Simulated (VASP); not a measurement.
Wanted: the native input for a VASP 6.6.1 run.

| Quantity | Value |
| --- | --- |
| Task | single point |
| Functional | PBE |
| Potentials or basis | VASP PAW PBE potentials, release 64 (B, P) |
| Cutoff | 420 eV |
| k mesh | 18 × 18 × 1 |
| Occupations | gaussian, width 0.1 eV |
| Spin | no spin polarisation |
| Dipole correction | yes |
| Further INCAR settings | ALGO = Normal; EDIFF = 1e-06; NBANDS = 14; NELMDL = -8 |

The structure of BP2 lies in POSCAR:

```
BP2
1.0
    2.9756437359     -0.0000000029      0.0000000000
   -1.4878218654      2.5769830694      0.0000000000
    0.0000000000      0.0000000000     29.0535305079
B P
1 2
Direct
    0.0000000000      0.0000000000      0.2757240856
    0.6666666667      0.3333333333      0.3162847111
    0.3333333333      0.6666666667      0.2351634602
```

The input as run:

INCAR

```
SYSTEM = BP2
ALGO     = Normal         ! electronic algorithm
DIPOL    = 0.5 0.5 0.276
EDIFF    = 1E-6           ! SCF threshold, eV
ENCUT    = 420            ! plane-wave cutoff, eV
GGA      = PE             ! functional
GGA_COMPAT= .FALSE.      
IDIPOL   = 3            
ISIF     = 2              ! what is computed and relaxed
ISMEAR   = 0              ! smearing method
LASPH    = .TRUE.         ! aspherical terms in the spheres
LCHARG   = .FALSE.        ! write CHGCAR
LDIPOL   = .TRUE.       
LREAL    = .FALSE.        ! projectors in reciprocal space
LWAVE    = .FALSE.        ! write WAVECAR
NBANDS   = 14             ! bands
NELM     = 120            ! most SCF steps
NELMDL   = -8           
PREC     = Accurate       ! precision mode
SIGMA    = 0.1            ! smearing width, eV
```

KPOINTS

```
k-points
0
G
  18 18 1
  0 0 0
```

Potentials or basis: VASP PAW PBE potentials, release 64 (B, P).

Command:

```console
$ cat potpaw_PBE.64/B/POTCAR potpaw_PBE.64/P/POTCAR > POTCAR
$ mpirun -np 1 vasp_std > vasp.out
```

Results of the run:

```
Largest force          : 0.028 eV/Å
Band gap on the k mesh : zero (an odd number of electrons rules out a gap without spin polarisation)
```

Caveat: an odd number of electrons without spin polarisation forces a metal; a magnetic or distorted state may lie lower.

Wall time 2.5 min on 1 thread of Intel Xeon 8481C (shared host), peak memory 0.3 GiB.
